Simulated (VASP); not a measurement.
# Co (P6_3/mmc) in VASP: further runs, part 2 of 2

VASP 6.6.1. The steps go on from the part before.

## 3. Single point, PBE, collinear spin, ferromagnetic start

This run uses another cell than the first one, of 10.64 Å³/atom.

Contents of INCAR:

```
ALGO     = Normal         # electronic algorithm
EDIFF    = 1E-6           # SCF threshold, eV
ENCUT    = 690            # plane-wave cutoff, eV
GGA      = PE             # functional
GGA_COMPAT= False        
ISIF     = 2              # what is computed and relaxed
ISMEAR   = 0              # smearing method
ISPIN    = 2              # spin polarisation
LASPH    = True           # aspherical terms in the spheres
LCHARG   = False          # write CHGCAR
LMAXMIX  = 4              # l up to which the mixer works
LORBIT   = 11             # projections on sites
LREAL    = False          # projectors in reciprocal space
LWAVE    = False          # write WAVECAR
MAGMOM   = 2 2            # initial moments
NBANDS   = 28             # bands
NELM     = 200            # most SCF steps
PREC     = Accurate       # precision mode
SIGMA    = 0.027000000000000003 # smearing width, eV
```

Contents of KPOINTS:

```
k-points
0
Gamma
  12 12 7
```

Contents of POSCAR:

```
Co
1.0
    2.4719999032      0.0000000000      0.0000000000
   -1.2359999516      2.1408147143      0.0000000000
    0.0000000000      0.0000000000      4.0211440800
Co
2
Direct
    0.6666666667      0.3333333333      0.7500000000
    0.3333333333      0.6666666667      0.2500000000
```

Potentials or basis: VASP PAW PBE potentials, release 64 (Co_sv).

Started as:

```console
$ cat potpaw_PBE.64/Co_sv/POTCAR > POTCAR
$ mpirun -np 1 vasp_std > vasp.out
```

Run time: 1.9 min. Hardware: 1 thread of Intel Xeon Platinum 8259CL at 2.50GHz (Skylake/Cascade Lake), shared host; peak memory 0.23 GiB.

It converged, with:

```yaml
Free_energy: -14.2341 eV
Pressure: 3.3 GPa
Net_moment: 3.21 μB per cell
Site_moments: Co +1.68 μB
Valence_electrons_inside_the_program's_atomic_spheres: Co 15.07
```

Stress tensor (GPa, compression positive):
```
4.42 0.00 0.00
0.00 4.42 0.00
0.00 0.00 1.15
```

Levels at points of the mesh, in eV from the Fermi level:
Spin up:
| k point | band 17 | band 18 | band 19 | band 20 | band 21 | band 22 |
| --- | --- | --- | --- | --- | --- | --- |
| (0.00, 0.00, 0.00) | -1.91 | -0.79 | -0.79 | -0.23 | 6.41 | 22.07 |
| (0.50, 0.00, 0.00) | -0.57 | -0.49 | 1.35 | 3.40 | 9.74 | 10.41 |
Spin down:
```csv
k point,band 11,band 12,band 13,band 14,band 15,band 16,band 17,band 18,band 19,band 20
"(0.00, 0.00, 0.00)",-1.04,-0.97,-0.97,-0.60,-0.60,-0.30,-0.14,-0.14,1.10,1.10
"(0.50, 0.00, 0.00)",-3.36,-1.92,-1.12,-1.09,-0.65,1.26,1.36,1.43,2.61,4.39
```

Caveat: the cell stands under pressure.

## 4. Single point, PBEsol, collinear spin, ferromagnetic start

This run uses another cell than the first one, of 10.64 Å³/atom.

Contents of INCAR:

```
ALGO = Normal
EDIFF = 1E-6
ENCUT = 690
GGA = PS
GGA_COMPAT = False
ISIF = 2
ISMEAR = -1
ISPIN = 2
LASPH = True
LCHARG = False
LMAXMIX = 4
LORBIT = 11
LREAL = False
LWAVE = False
MAGMOM = 1 1
NBANDS = 28
NELM = 200
NUPDOWN = 2.0
PREC = Accurate
SIGMA = 0.05
```

Contents of KPOINTS:

```
k-points
0
Gamma
  10 10 6
```

POSCAR is that of step 3.

Started as:

```console
$ cat potpaw_PBE.64/Co_sv/POTCAR > POTCAR
$ mpirun -np 1 vasp_std > vasp.out
```

It took 2 min on 1 thread of Intel Xeon Platinum 8259CL at 2.50GHz (Skylake/Cascade Lake), shared host; peak memory 0.21 GiB.

It converged, with:

```
Free energy                                           : -15.4248 eV
Pressure                                              : -14.1 GPa
Net moment                                            : 2.00 μB per cell
Site moments                                          : Co +1.05 μB
Valence electrons inside the program's atomic spheres : Co 15.07
```

Stress tensor (GPa, compression positive):
```
-13.00   0.00   0.00
  0.00 -13.00   0.00
  0.00   0.00 -16.39
```

Caveat: the cell stands under tension; the PAW data sets were made with another functional, which shifts forces and pressure a little; the total moment is fixed, so each spin has its own Fermi level and the state may be an excited one.

## 5. Single point, PBE+D3(BJ), collinear spin, ferromagnetic start

This run uses another cell than the first one, of 10.55 Å³/atom.

Contents of INCAR:

```
SYSTEM = Co
ALGO = Normal ; EDIFF = 1E-6
ENCUT = 690 ; GGA = PE
GGA_COMPAT = .False. ; ISIF = 2
ISMEAR = -1 ; ISPIN = 2
IVDW = 12 ; LASPH = .True.
LCHARG = .False. ; LMAXMIX = 4
LORBIT = 11 ; LREAL = .False.
LWAVE = .False. ; MAGMOM = 2 2
NBANDS = 28 ; NELM = 200
PREC = Accurate ; SIGMA = 0.05
```

Contents of KPOINTS:

```
k-points
0
Gamma
  12 12 7
  0 0 0
```

Contents of POSCAR:

```
Co
1.0
    2.4719479201      0.0000000000      0.0000000000
   -1.2359739600      2.1407696956      0.0000000000
    0.0000000000      0.0000000000      3.9876218492
Co
2
Direct
    0.6666666667      0.3333333333      0.7500000000
    0.3333333333      0.6666666667      0.2500000000
```

Started as:

```console
$ cat potpaw_PBE.64/Co_sv/POTCAR > POTCAR
$ mpirun -np 1 vasp_std > vasp.out
```

Run time: 1.8 min. Hardware: 1 thread of Intel Xeon Platinum 8259CL at 2.50GHz (Skylake/Cascade Lake), shared host; peak memory 0.23 GiB.

The run converged. Its results:

```yaml
Free_energy: -15.0948 eV
Pressure: -1.7 GPa
Net_moment: 3.19 μB per cell
Site_moments: Co +1.66 μB
Valence_electrons_inside_the_program's_atomic_spheres: Co 15.08
Dispersion_energy_per_atom: -0.429 eV
```

Levels at points of the mesh, in eV from the Fermi level:
Spin up:
| k point | band 16 | band 17 | band 18 | band 19 | band 20 | band 21 | band 22 | band 23 |
| --- | --- | --- | --- | --- | --- | --- | --- | --- |
| (0.00, 0.00, 0.00) | -1.94 | -1.94 | -0.77 | -0.77 | -0.14 | 6.61 | 22.04 | 24.80 |
| (0.50, 0.00, 0.00) | -0.64 | -0.53 | -0.49 | 1.35 | 3.42 | 9.87 | 10.55 | 12.95 |
Spin down:
| k point | band 11 | band 12 | band 13 | band 14 | band 15 | band 16 | band 17 | band 18 | band 19 | band 20 |
| --- | --- | --- | --- | --- | --- | --- | --- | --- | --- | --- |
| (0.00, 0.00, 0.00) | -1.01 | -1.00 | -1.00 | -0.61 | -0.61 | -0.21 | -0.18 | -0.18 | 1.11 | 1.11 |
| (0.50, 0.00, 0.00) | -3.40 | -1.97 | -1.18 | -1.08 | -0.63 | 1.24 | 1.39 | 1.42 | 2.63 | 4.42 |

## 6. Single point, HSE06, collinear spin, ferromagnetic start

This run uses another cell than the first one, of 10.64 Å³/atom.

Contents of POSCAR:

```
Co
1.0
    2.4719999032      0.0000000000      0.0000000000
   -1.2359999516      2.1408147143      0.0000000000
    0.0000000000      0.0000000000      4.0211440800
Co
2
Direct
    0.6666666667      0.3333333333      0.7500000000
    0.3333333333      0.6666666667      0.2500000000
```

Contents of INCAR.step1:

```
PREC = Accurate
ENCUT = 520
EDIFF = 1E-5
ISMEAR = -1
SIGMA = 0.05
LREAL = False
LASPH = True
NELM = 150
ALGO = Normal
ISIF = 2
LWAVE = True
LCHARG = False
ISPIN = 2
MAGMOM = 2 2
LORBIT = 11
LMAXMIX = 4
NBANDS = 20
GGA = PE
```

Contents of INCAR.step2:

```
PREC = Accurate
ENCUT = 520
EDIFF = 1E-6
ISMEAR = -1
SIGMA = 0.05
LREAL = False
LASPH = True
NELM = 150
ALGO = Normal
ISIF = 2
LWAVE = False
LCHARG = False
ISPIN = 2
MAGMOM = 2 2
LORBIT = 11
LMAXMIX = 4
GGA = PE
LHFCALC = True
HFSCREEN = 0.2079
PRECFOCK = Normal
NBANDS = 20
ISTART = 1
```

Contents of KPOINTS:

```
Automatic mesh
0
Gamma
  6 6 4
```

Potentials or basis: VASP PAW PBE potentials, release 64 (Co).

Started as:

```console
$ cat potpaw_PBE.64/Co/POTCAR > POTCAR
$ cp INCAR.step1 INCAR
$ mpirun -np 1 vasp_std > vasp.out
$ cp INCAR.step2 INCAR
$ mpirun -np 1 vasp_std > vasp.out
```

Run time: 2.3 h. Hardware: 1 thread of Oxide Virtual Turin-like, shared host; peak memory 0.22 GiB.

It converged, with:

```
Free energy                                           : -18.0583 eV
Pressure                                              : 1.0 GPa
Net moment                                            : 3.57 μB per cell
Site moments                                          : Co +1.84 μB
Valence electrons inside the program's atomic spheres : Co 8.34
```

Stress tensor (GPa, compression positive):
```
-3.21  0.00  0.00
 0.00 -3.21  0.00
 0.00  0.00  9.31
```

Levels at points of the mesh, in eV from the Fermi level:
Spin up:
```csv
k point,band 9,band 10,band 11,band 12,band 13,band 14
"(0.00, 0.00, 0.00)",-4.86,-3.68,-3.68,-0.47,6.41,23.23
"(0.50, 0.00, 0.00)",-3.29,-3.17,0.60,3.12,10.24,11.14
"(0.00, 0.00, 0.50)",-4.02,-4.02,-4.02,-4.02,15.83,15.83
"(0.50, 0.00, 0.50)",-3.21,-3.21,1.49,1.49,7.56,7.56
```
Spin down:
```
           k point  band 5  band 6  band 7  band 8  band 9  band 10
(0.00, 0.00, 0.00)   -1.52   -1.29   -1.11   -1.11    0.27     0.27
(0.50, 0.00, 0.00)   -1.32   -1.31   -1.28    1.79    1.95     2.38
(0.00, 0.00, 0.50)   -1.61   -1.61   -1.61   -1.61    1.55     1.55
(0.50, 0.00, 0.50)   -0.38   -0.38    0.41    0.41    1.89     1.89
```

Caveat: the k points lie up to 0.49 Å⁻¹ apart; the PAW data sets were made with another functional, which shifts forces and pressure a little.

## 7. The runs side by side

| level | potentials or basis | fixed moment (μB) | cell | k mesh | cutoff (eV) | smearing | grid for exact exchange (PRECFOCK) | share of exact exchange | screening parameter | gap on the mesh (eV) | pressure (GPa) | moment (μB) |
| --- | --- | --- | --- | --- | --- | --- | --- | --- | --- | --- | --- | --- |
| BLYP+D4 | VASP PAW PBE potentials, release 64 (Co_sv) | - | a = 2.455, b = 2.455, c = 3.994 Å, angles 90.0, 90.0, 120.0°, 2 atoms | 12 × 12 × 7 | 690 | fermi-dirac 0.05 eV | - | - | - | none | 4.8 | 3.07 |
| PBE | VASP PAW PBE potentials, release 64 (Co_sv) | - | a = 2.472, b = 2.472, c = 4.021 Å, angles 90.0, 90.0, 120.0°, 2 atoms | 12 × 12 × 7 | 690 | gaussian 0.027 eV | - | - | - | none | 3.3 | 3.21 |
| PBEsol | VASP PAW PBE potentials, release 64 (Co_sv) | 2.0 | a = 2.472, b = 2.472, c = 4.021 Å, angles 90.0, 90.0, 120.0°, 2 atoms | 10 × 10 × 6 | 690 | fermi-dirac 0.05 eV | - | - | - | - | -14.1 | 2.00 |
| PBE+D3(BJ) | VASP PAW PBE potentials, release 64 (Co_sv) | - | a = 2.472, b = 2.472, c = 3.988 Å, angles 90.0, 90.0, 120.0°, 2 atoms | 12 × 12 × 7 | 690 | fermi-dirac 0.05 eV | - | - | - | none | -1.7 | 3.19 |
| HSE06 | VASP PAW PBE potentials, release 64 (Co) | - | a = 2.472, b = 2.472, c = 4.021 Å, angles 90.0, 90.0, 120.0°, 2 atoms | 6 × 6 × 4 | 520 | fermi-dirac 0.05 eV | Normal | 0.25 | 0.2079 1/Å | none | 1.0 | 3.57 |

Alike in all rows: task single point; spin collinear, ferromagnetic start.

Caveats: some runs use coarse meshes; the PAW data sets were made with another functional, which shifts forces and pressure a little (at least some runs); the cell stands under pressure (at least some runs); the cell stands under tension (at least some runs); the total moment is fixed, so each spin has its own Fermi level and the state may be an excited one (at least some runs).

Absolute energies hang on the potentials; compare differences alone.
